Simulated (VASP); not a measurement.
# TaC (Fm-3m) in VASP: a series of runs, part 2 of 2

VASP 6.6.1.

## 3. Single point, PBE

This run uses another cell than the first one, of 11.20 Å³/atom.

INCAR

```
PREC = Accurate ; ENCUT = 600
EDIFF = 1E-6 ; ISMEAR = -1
SIGMA = 0.05 ; LREAL = F
LASPH = T ; NELM = 120
ALGO = Normal ; ISIF = 2
LWAVE = F ; LCHARG = F
GGA = PE ; NBANDS = 14
GGA_COMPAT = F
```

KPOINTS

```
regular mesh
0
Gamma
  10 10 10
```

POSCAR

```
TaC
1.0
    0.0000000000      2.2374374490      2.2374374490
    2.2374374490      0.0000000000      2.2374374490
    2.2374374490      2.2374374490      0.0000000000
Ta C
1 1
Direct
    0.0000000000      0.0000000000      0.0000000000
    0.5000000000      0.5000000000      0.5000000000
```

Potentials or basis: VASP PAW PBE potentials, release 64 (Ta_pv, C).

On the command line:

```sh
$ cat potpaw_PBE.64/Ta_pv/POTCAR potpaw_PBE.64/C/POTCAR > POTCAR
$ mpirun -np 1 vasp_std > vasp.out
```

OUTCAR:

```text
PREC = Accurate
   ENCUT = 600
   EDIFF = 1E-6
   ISMEAR = -1
   LREAL = F
   LASPH = T
   NELM = 120
   ISIF = 2
   GGA = PE

 ion  position               nearest neighbor table
   1  0.000  0.000  0.000-   2 2.24   2 2.24   2 2.24   2 2.24   2 2.24   2 2.24
   2  0.500  0.500  0.500-   1 2.24   1 2.24   1 2.24   1 2.24   1 2.24   1 2.24

  LATTYP: Found a face centered cubic cell.
 ALAT       =     4.4748748980

  Lattice vectors:

 A1 = (   0.0000000000,   2.2374374490,   2.2374374490)
 A2 = (   2.2374374490,   0.0000000000,   2.2374374490)
 A3 = (   2.2374374490,   2.2374374490,   0.0000000000)

Analysis of symmetry for initial positions (statically):
=====================================================================
 Subroutine PRICEL returns:
 Original cell was already a primitive cell.

 Routine SETGRP: Setting up the symmetry group for a
 face centered cubic supercell.

 Subroutine GETGRP returns: Found 48 space group operations
 (whereof 48 operations were pure point group operations)
 out of a pool of 48 trial point group operations.

The static configuration has the point symmetry O_h .

Analysis of symmetry for dynamics (positions and initial velocities):
=====================================================================
 Subroutine PRICEL returns:
 Original cell was already a primitive cell.

 Routine SETGRP: Setting up the symmetry group for a
 face centered cubic supercell.

 Subroutine GETGRP returns: Found 48 space group operations
 (whereof 48 operations were pure point group operations)
 out of a pool of 48 trial point group operations.

The dynamic configuration has the point symmetry O_h .

 Subroutine INISYM returns: Found 48 space group operations
 (whereof 48 operations are pure point group operations),
 and found     1 'primitive' translations

----------------------------------------------------------------------------------------

                                     Primitive cell

  volume of cell :      22.4018
[... 118 lines left out ...]
   LEPSILON=     F    determine dielectric tensor
   LRPA    =     F    only Hartree local field effects (RPA)
 non-spin polarized calculation
  energy-cutoff  :      600.00
  volume of cell :       22.40
 maximum number of plane-waves:       763
 NGX is ok and might be reduce to    28
   NGX = 13   NGY = 13   NGZ = 13

 number of electron      15.0000000 magnetization

 Free energy of the ion-electron system (eV)
  ---------------------------------------------------
  ext. energy  EPLUGINS =         0.00000000
  ---------------------------------------------------
  free energy    TOTEN  =       -22.21501808 eV

  energy without entropy =      -22.21251931  energy(sigma->0) =      -22.21376870

 E-fermi :   8.2161     XC(G=0): -13.1329

 val. band max:        8.1786557572   @ k =   0.2000   0.0000   0.0000
 cond. band min:       8.3732683772   @ k =  -0.4000   0.3000   0.0000
 fundamental gap:      0.1946126199
 Fermi energy:         8.2161114519

 k-point     1 :       0.0000    0.0000    0.0000
  band No.  band energies     occupation
      1     -26.8428      2.00000
      2     -26.8428      2.00000
      3     -26.8428      2.00000
      4      -6.4652      2.00000
      5       6.9540      2.00000
      6       6.9540      2.00000
      7       6.9540      2.00000
      8       7.7878      1.99962
      9       7.7878      1.99962
     10       7.7878      1.99962
     11       8.9032      0.00000
     12       8.9032      0.00000
     13      14.6803      0.00000
     14      18.2987      0.00000
[... 377 lines left out ...]
      1     -27.3387      2.00000
      2     -27.0444      2.00000
      3     -27.0237      2.00000
      4      -4.1333      2.00000
      5       2.2837      2.00000
      6       3.9851      2.00000
      7       5.5755      2.00000
      8       6.4364      2.00000
      9      10.9517      0.00000
     10      12.1967      0.00000
     11      12.4194      0.00000
     12      15.3333      0.00000
     13      18.4031      0.00000
     14      20.2055      0.00000

 [... further k-points ...]

------------------------ aborting loop because EDIFF is reached ----------------------------------------

  FORCE on cell =-STRESS in cart. coord.  units (eV):
  Direction    XX          YY          ZZ          XY          YZ          ZX
  --------------------------------------------------------------------------------------
  -------------------------------------------------------------------------------------
  Total        0.0851242      0.0851242      0.0851242     -0.0000000      0.0000000     -0.0000000
  in kB        6.0880892      6.0880892      6.0880892     -0.0000000      0.0000000     -0.0000000
  external PRESSURE =       6.0880892 kB  Pullay stress =       0.0000000 kB

 VOLUME and BASIS-vectors are now :
 -----------------------------------------------------------------------------
  energy-cutoff  :      600.00
  volume of cell :       22.40
      direct lattice vectors                 reciprocal lattice vectors
     0.000000000  2.237437449  2.237437449    -0.223469934  0.223469934  0.223469934
     2.237437449  0.000000000  2.237437449     0.223469934 -0.223469934  0.223469934
     2.237437449  2.237437449  0.000000000     0.223469934  0.223469934 -0.223469934

 POSITION                                       TOTAL-FORCE (eV/Angst)
 -----------------------------------------------------------------------------------
      0.00000      0.00000      0.00000        -0.000000      0.000000     -0.000000
      2.23744      2.23744      2.23744         0.000000     -0.000000      0.000000
 -----------------------------------------------------------------------------------
    total drift:                                0.000000      0.000000      0.000000

  FREE ENERGIE OF THE ION-ELECTRON SYSTEM (eV)
  ---------------------------------------------------
  free  energy   TOTEN  =       -22.2150180785 eV

  energy  without entropy=      -22.2125193127  energy(sigma->0) =      -22.21376870
```

stdout:

```text
POSCAR found type information on POSCAR TaC
 POSCAR found :  2 types and       2 ions
 scaLAPACK will be used
 LDA part: xc-table for (Slater+PW92), standard interpolation
 POSCAR, INCAR and KPOINTS ok, starting setup
 FFT: planning ... GRIDC
 FFT: planning ... GRID_SOFT
 FFT: planning ... GRID
 WAVECAR not read
 entering main loop
```

It took 11 s on 1 thread of Intel Xeon Platinum 8488C (Sapphire Rapids), shared host; peak memory 0.17 GiB.

What came out:

| Property | Result |
| --- | --- |
| Free energy | -22.2150 eV |
| Pressure | 0.6 GPa |
| Band gap on the k mesh | zero (an odd number of electrons rules out a gap without spin polarisation) |

Levels at points of the mesh, in eV from the Fermi level:
| k point | band 6 | band 7 | band 8 | band 9 | band 10 | band 11 |
| --- | --- | --- | --- | --- | --- | --- |
| (0.00, 0.00, 0.00) | -1.26 | -1.26 | -0.43 | -0.43 | -0.43 | 0.69 |
| (0.50, 0.00, 0.00) | -5.37 | -5.37 | 2.72 | 2.72 | 3.68 | 5.40 |
| (0.50, 0.50, 0.00) | -4.42 | -1.72 | -1.72 | 2.61 | 4.06 | 4.06 |

Caveat: spin-orbit coupling is left out, which moves the levels of the heavy elements.

## 4. Single point, revPBE

This run uses another cell than the first one, of 10.99 Å³/atom.

INCAR

```
SYSTEM = TaC
PREC = Accurate
ENCUT = 600
EDIFF = 1E-6
ISMEAR = -1
SIGMA = 0.05
LREAL = .FALSE.
LASPH = .TRUE.
NELM = 120
ALGO = Normal
ISIF = 2
LWAVE = .FALSE.
LCHARG = .TRUE.
GGA = RE
LELF = .TRUE.
LVHAR = .TRUE.
NBANDS = 14
GGA_COMPAT = .FALSE.
```

KPOINTS

```
regular mesh
0
G
  10 10 10
  0 0 0
```

POSCAR

```
TaC
1.0
    0.0000000000      2.2230000000      2.2230000000
    2.2230000000      0.0000000000      2.2230000000
    2.2230000000      2.2230000000      0.0000000000
Ta C
1 1
Direct
    0.0000000000      0.0000000000      0.0000000000
    0.5000000000      0.5000000000      0.5000000000
```

On the command line:

```sh
$ cat potpaw_PBE.64/Ta_pv/POTCAR potpaw_PBE.64/C/POTCAR > POTCAR
$ mpirun -np 1 vasp_std > vasp.out
```

It took 12 s on 1 thread of Intel Xeon Platinum 8488C (Sapphire Rapids), shared host; peak memory 0.17 GiB.

It converged, with:

```
Free energy            : -21.3851 eV
Pressure               : 10.3 GPa
Band gap on the k mesh : zero (an odd number of electrons rules out a gap without spin polarisation)
```

Levels at points of the mesh, in eV from the Fermi level:
| k point | band 5 | band 6 | band 7 | band 8 | band 9 | band 10 | band 11 | band 12 |
| --- | --- | --- | --- | --- | --- | --- | --- | --- |
| (0.00, 0.00, 0.00) | -1.29 | -1.29 | -1.29 | -0.45 | -0.45 | -0.45 | 0.71 | 0.71 |
| (0.50, 0.00, 0.00) | -8.74 | -5.48 | -5.48 | 2.81 | 2.81 | 3.80 | 5.44 | 10.10 |
| (0.50, 0.50, 0.00) | -4.60 | -4.54 | -1.74 | -1.74 | 2.68 | 4.19 | 4.19 | 7.01 |

Caveat: the cell stands under pressure; the PAW data sets were made with another functional, which shifts forces and pressure a little; spin-orbit coupling is left out, which moves the levels of the heavy elements.

## 5. Single point, revPBE

This run uses another cell than the first one, of 11.21 Å³/atom.

INCAR

```
SYSTEM = TaC
PREC     = Accurate       ! precision mode
ENCUT    = 600            ! plane-wave cutoff, eV
EDIFF    = 1E-6           ! SCF threshold, eV
ISMEAR   = -1             ! smearing method
SIGMA    = 0.05           ! smearing width, eV
LREAL    = .FALSE.        ! projectors in reciprocal space
LASPH    = .TRUE.         ! aspherical terms in the spheres
NELM     = 120            ! most SCF steps
ALGO     = Normal         ! electronic algorithm
ISIF     = 2              ! what is computed and relaxed
LWAVE    = .FALSE.        ! write WAVECAR
LCHARG   = .FALSE.        ! write CHGCAR
GGA      = RE             ! functional
NBANDS   = 14             ! bands
GGA_COMPAT= .FALSE.
```

KPOINTS is that of step 4.

POSCAR

```
TaC
1.0
    0.0000000000      2.2377222834      2.2377222834
    2.2377222834      0.0000000000      2.2377222834
    2.2377222834      2.2377222834      0.0000000000
Ta C
1 1
Direct
    0.0000000000      0.0000000000      0.0000000000
    0.5000000000      0.5000000000      0.5000000000
```

Potentials or basis: VASP PAW PBE potentials, release 64 (Ta_pv, C).

On the command line:

```sh
$ cat potpaw_PBE.64/Ta_pv/POTCAR potpaw_PBE.64/C/POTCAR > POTCAR
$ mpirun -np 1 vasp_std > vasp.out
```

OUTCAR:

```text
SYSTEM = TaC
   PREC = Accurate
   ENCUT = 600
   EDIFF = 1E-6
   ISMEAR = -1
   LREAL = .FALSE.
   LASPH = .TRUE.
   NELM = 120
   ISIF = 2
   GGA = RE

 ion  position               nearest neighbor table
   1  0.000  0.000  0.000-   2 2.24   2 2.24   2 2.24   2 2.24   2 2.24   2 2.24
   2  0.500  0.500  0.500-   1 2.24   1 2.24   1 2.24   1 2.24   1 2.24   1 2.24

  LATTYP: Found a face centered cubic cell.
 ALAT       =     4.4754445668

  Lattice vectors:

 A1 = (   0.0000000000,   2.2377222834,   2.2377222834)
 A2 = (   2.2377222834,   0.0000000000,   2.2377222834)
 A3 = (   2.2377222834,   2.2377222834,   0.0000000000)

Analysis of symmetry for initial positions (statically):
=====================================================================
 Subroutine PRICEL returns:
 Original cell was already a primitive cell.

 Routine SETGRP: Setting up the symmetry group for a
 face centered cubic supercell.

 Subroutine GETGRP returns: Found 48 space group operations
 (whereof 48 operations were pure point group operations)
 out of a pool of 48 trial point group operations.

The static configuration has the point symmetry O_h .

Analysis of symmetry for dynamics (positions and initial velocities):
=====================================================================
 Subroutine PRICEL returns:
 Original cell was already a primitive cell.

 Routine SETGRP: Setting up the symmetry group for a
 face centered cubic supercell.

 Subroutine GETGRP returns: Found 48 space group operations
 (whereof 48 operations were pure point group operations)
 out of a pool of 48 trial point group operations.

The dynamic configuration has the point symmetry O_h .

 Subroutine INISYM returns: Found 48 space group operations
 (whereof 48 operations are pure point group operations),
 and found     1 'primitive' translations

----------------------------------------------------------------------------------------
[... 121 lines left out ...]
   IVDW    =     0    specifies the selected vdW correction
   LEPSILON=     F    determine dielectric tensor
   LRPA    =     F    only Hartree local field effects (RPA)
 non-spin polarized calculation
  energy-cutoff  :      600.00
  volume of cell :       22.41
 maximum number of plane-waves:       763
 NGX is ok and might be reduce to    28
   NGX = 13   NGY = 13   NGZ = 13

 number of electron      15.0000000 magnetization

 Free energy of the ion-electron system (eV)
  ---------------------------------------------------
  ext. energy  EPLUGINS =         0.00000000
  ---------------------------------------------------
  free energy    TOTEN  =       -21.40435178 eV

  energy without entropy =      -21.40182892  energy(sigma->0) =      -21.40309035

 E-fermi :   8.2946     XC(G=0): -13.0951

 val. band max:        8.2578560028   @ k =   0.2000   0.0000   0.0000
 cond. band min:       8.4496282717   @ k =  -0.4000   0.3000   0.0000
 fundamental gap:      0.1917722688
 Fermi energy:         8.2945763282

 k-point     1 :       0.0000    0.0000    0.0000
  band No.  band energies     occupation
      1     -26.8004      2.00000
      2     -26.8004      2.00000
      3     -26.8004      2.00000
      4      -6.4304      2.00000
      5       7.0343      2.00000
      6       7.0343      2.00000
      7       7.0343      2.00000
      8       7.8574      1.99968
      9       7.8574      1.99968
     10       7.8574      1.99968
     11       8.9761      0.00000
     12       8.9761      0.00000
     13      14.7268      0.00000
     14      18.3466      0.00000
[... 377 lines left out ...]
      1     -27.2938      2.00000
      2     -27.0009      2.00000
      3     -26.9803      2.00000
      4      -4.1079      2.00000
      5       2.3456      2.00000
      6       4.0578      2.00000
      7       5.6423      2.00000
      8       6.5054      2.00000
      9      11.0242      0.00000
     10      12.2786      0.00000
     11      12.4997      0.00000
     12      15.3883      0.00000
     13      18.4897      0.00000
     14      20.2919      0.00000

 [... further k-points ...]

------------------------ aborting loop because EDIFF is reached ----------------------------------------

  FORCE on cell =-STRESS in cart. coord.  units (eV):
  Direction    XX          YY          ZZ          XY          YZ          ZX
  --------------------------------------------------------------------------------------
  -------------------------------------------------------------------------------------
  Total        0.4894796      0.4894796      0.4894796     -0.0000000      0.0000000      0.0000000
  in kB       34.9942419     34.9942419     34.9942419     -0.0000000      0.0000000      0.0000000
  external PRESSURE =      34.9942419 kB  Pullay stress =       0.0000000 kB

 VOLUME and BASIS-vectors are now :
 -----------------------------------------------------------------------------
  energy-cutoff  :      600.00
  volume of cell :       22.41
      direct lattice vectors                 reciprocal lattice vectors
     0.000000000  2.237722283  2.237722283    -0.223441489  0.223441489  0.223441489
     2.237722283  0.000000000  2.237722283     0.223441489 -0.223441489  0.223441489
     2.237722283  2.237722283  0.000000000     0.223441489  0.223441489 -0.223441489

 POSITION                                       TOTAL-FORCE (eV/Angst)
 -----------------------------------------------------------------------------------
      0.00000      0.00000      0.00000         0.000000      0.000000      0.000000
      2.23772      2.23772      2.23772        -0.000000     -0.000000     -0.000000
 -----------------------------------------------------------------------------------
    total drift:                                0.000000      0.000000      0.000000

  FREE ENERGIE OF THE ION-ELECTRON SYSTEM (eV)
  ---------------------------------------------------
  free  energy   TOTEN  =       -21.4043517812 eV

  energy  without entropy=      -21.4018289230  energy(sigma->0) =      -21.40309035
```

OSZICAR:

```text
N       E                     dE             d eps       ncg     rms          rms(c)
DAV:   1     0.930303019629E+02    0.93030E+02   -0.86179E+03  1316   0.118E+03
DAV:   2    -0.217906071920E+02   -0.11482E+03   -0.10933E+03  1628   0.310E+02
DAV:   3    -0.247835141643E+02   -0.29929E+01   -0.29719E+01  1562   0.445E+01
DAV:   4    -0.247993917978E+02   -0.15878E-01   -0.15873E-01  1520   0.364E+00
DAV:   5    -0.247994853157E+02   -0.93518E-04   -0.93517E-04  1538   0.259E-01    0.239E+01
DAV:   6    -0.214503235238E+02    0.33492E+01   -0.73572E+00  1512   0.247E+01    0.860E+00
DAV:   7    -0.214304455569E+02    0.19878E-01   -0.42442E-01  1538   0.480E+00    0.583E+00
DAV:   8    -0.214108094942E+02    0.19636E-01   -0.10206E-01  1508   0.259E+00    0.151E+00
DAV:   9    -0.214043170519E+02    0.64924E-02   -0.13738E-02  1508   0.822E-01    0.137E-01
DAV:  10    -0.214043661484E+02   -0.49097E-04   -0.78711E-04  1706   0.304E-01    0.297E-02
DAV:  11    -0.214043533620E+02    0.12786E-04   -0.30620E-05  1502   0.603E-02    0.737E-03
DAV:  12    -0.214043522438E+02    0.11182E-05   -0.32276E-06  1572   0.165E-02    0.225E-03
DAV:  13    -0.214043517812E+02    0.46263E-06   -0.49297E-08   916   0.219E-03
   1 F= -.21404352E+02 E0= -.21403090E+02  d E =-.252286E-02
```

Wall time 12 s (1 thread of Intel Xeon Platinum 8488C (Sapphire Rapids), shared host); peak memory 0.17 GiB.

Results:

* Free energy: -21.4044 eV
* Pressure: 3.5 GPa
* Band gap on the k mesh: zero (an odd number of electrons rules out a gap without spin polarisation)

Caveat: the cell stands under pressure; the PAW data sets were made with another functional, which shifts forces and pressure a little; spin-orbit coupling is left out, which moves the levels of the heavy elements.

## 6. Single point, revPBE

This run uses another cell than the first one, of 11.42 Å³/atom.

INCAR

```
SYSTEM = TaC
ALGO = Normal ; EDIFF = 1E-6
ENCUT = 600 ; GGA = RE
GGA_COMPAT = .False. ; ISIF = 2
ISMEAR = -1 ; LASPH = .True.
LCHARG = .False. ; LREAL = .False.
LWAVE = .False. ; NBANDS = 14
NELM = 120 ; PREC = Accurate
SIGMA = 0.05
```

KPOINTS

```
k-points
0
Gamma
  10 10 10
  0 0 0
```

POSCAR

```
TaC
1.0
    0.0000000000      2.2522533547      2.2522533547
    2.2522533547      0.0000000000      2.2522533547
    2.2522533547      2.2522533547      0.0000000000
Ta C
1 1
Direct
    0.0000000000      0.0000000000      0.0000000000
    0.5000000000      0.5000000000      0.5000000000
```

Potentials or basis: VASP PAW PBE potentials, release 64 (Ta_pv, C).

On the command line:

```sh
$ cat potpaw_PBE.64/Ta_pv/POTCAR potpaw_PBE.64/C/POTCAR > POTCAR
$ mpirun -np 1 vasp_std > vasp.out
```

Run time: 11 s. Hardware: 1 thread of Intel Xeon Platinum 8488C (Sapphire Rapids), shared host; peak memory 0.17 GiB.

The run converged. Its results:

| Item | Value |
| --- | --- |
| Free energy | -21.4058 eV |
| Pressure | -2.7 GPa |
| Band gap on the k mesh | zero (an odd number of electrons rules out a gap without spin polarisation) |

Levels at points of the mesh, in eV from the Fermi level:
| k point | band 4 | band 5 | band 6 | band 7 | band 8 | band 9 | band 10 | band 11 | band 12 | band 13 |
| --- | --- | --- | --- | --- | --- | --- | --- | --- | --- | --- |
| (0.00, 0.00, 0.00) | -14.59 | -1.23 | -1.23 | -1.23 | -0.43 | -0.43 | -0.43 | 0.66 | 0.66 | 6.20 |
| (0.50, 0.00, 0.00) | -10.39 | -8.48 | -5.27 | -5.27 | 2.64 | 2.64 | 3.58 | 5.30 | 9.61 | 9.61 |
| (0.50, 0.50, 0.00) | -12.51 | -4.59 | -4.32 | -1.73 | -1.73 | 2.52 | 3.94 | 3.94 | 6.56 | 7.70 |

Caveat: the PAW data sets were made with another functional, which shifts forces and pressure a little; spin-orbit coupling is left out, which moves the levels of the heavy elements.

## 7. Overview

| level | potentials or basis | cell | gap on the mesh (eV) | pressure (GPa) |
| --- | --- | --- | --- | --- |
| LDA | VASP PAW LDA potentials, release 64 (Ta_pv, C) | a = 3.101 Å, angles 60.0°, 2 atoms | none | 8.9 |
| PBE | VASP PAW PBE potentials, release 64 (Ta_pv, C) | a = 3.164 Å, angles 60.0°, 2 atoms | none | 0.6 |
| revPBE | VASP PAW PBE potentials, release 64 (Ta_pv, C) | a = 3.144 Å, angles 60.0°, 2 atoms | none | 10.3 |
| revPBE | VASP PAW PBE potentials, release 64 (Ta_pv, C) | a = 3.165 Å, angles 60.0°, 2 atoms | none | 3.5 |
| revPBE | VASP PAW PBE potentials, release 64 (Ta_pv, C) | a = 3.185 Å, angles 60.0°, 2 atoms | none | -2.7 |

Alike in all rows: task single point; no spin polarisation; k mesh 10 × 10 × 10; cutoff (eV) 600; smearing fermi-dirac 0.05 eV.

Caveats: spin-orbit coupling is left out, which moves the levels of the heavy elements; the cell stands under pressure (at least some runs); the PAW data sets were made with another functional, which shifts forces and pressure a little (at least some runs).

Total energies depend on the potentials used, so only differences within one code and one set of settings carry meaning.
